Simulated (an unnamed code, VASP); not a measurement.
ZrN2: VASP beside the unnamed code

```xyz
3
Lattice="3.3846 0.0000 0.0000 -1.6923 2.9311 0.0000 0.0000 0.0000 3.8938" Properties=species:S:1:pos:R:3 pbc="T T T"
Zr    0.0000    0.0000    0.0000
N     1.6923    0.9770    2.9346
N     0.0000    1.9541    0.9593
```

Alike in both runs: functional PBE; dispersion D3(BJ); k mesh 12 × 12 × 10; occupations gaussian, width 0.1 eV; no spin polarisation.

The unnamed code relaxed the structure, and its values are those at the end. VASP's run is a single point on that final structure, the one shown.

|  | VASP | unnamed code |
| --- | --- | --- |
| version | VASP 6.6.1 | unnamed code |
| potentials or method | VASP PAW PBE potentials, release 64 (Zr_sv, N), cutoff 520 eV | scalar-relativistic, plane waves, PAW |
| valence electrons in the cell | 22 | 22 |

```tsv
	VASP	unnamed code	unnamed code less VASP
gap on the k mesh at the Fermi level (eV)	none	none	-
pressure (GPa)	0.3	0.1	-0.16
rms of the force components (eV/Å)	0.008	0.002	-0.0060
```

A gap of «none» marks a metal or a gap that the smearing closes.

Run times:

- unnamed code: 9.8 s of wall time on 2 threads of an Arm Neoverse V2, started by `dft run input.yaml --threads 2 --pin off --max-ram 5120MiB --backend cpu --events-out ev --progress --plain --runs-dir out`.

Each run was timed once on a host shared with other jobs, which can slow it. The unnamed code's time covers its whole relaxation, of 4 steps. The unnamed code was a development build. These times show the scale of the cost.
